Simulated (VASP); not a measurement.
A run of VASP 6.6.1:

Contents of INCAR:

```
PREC = Accurate
ENCUT = 600
EDIFF = 1E-6
ISMEAR = 0
SIGMA = 0.1
LREAL = False
LASPH = True
NELM = 120
ALGO = Normal
ISIF = 2
LWAVE = False
LCHARG = False
GGA = PS
NBANDS = 22
GGA_COMPAT = False
```

File KPOINTS:

```
Automatic mesh
0
Gamma
  6 6 6
```

File POSCAR:

```
LuSe
1.0
    0.0000000000      2.7972642879      2.7972642879
    2.7972642879      0.0000000000      2.7972642879
    2.7972642879      2.7972642879      0.0000000000
Lu Se
1 1
Direct
    0.5000000000      0.5000000000      0.5000000000
    0.0000000000      0.0000000000      0.0000000000
```

Potentials or basis: VASP PAW PBE potentials, release 64 (Lu, Se).

Command:

```sh
$ cat potpaw_PBE.64/Lu/POTCAR potpaw_PBE.64/Se/POTCAR > POTCAR
$ mpirun -np 1 vasp_std > vasp.out
```

Hardware: 1 thread of Intel Xeon 8481C, with other jobs on the host.

Problem. How long does it take, and how much memory?

Solution. Run time: 16 s on 1 thread of Intel Xeon 8481C (shared host), peak memory 0.19 GiB. Counts: scf iterations 12, k points 16.
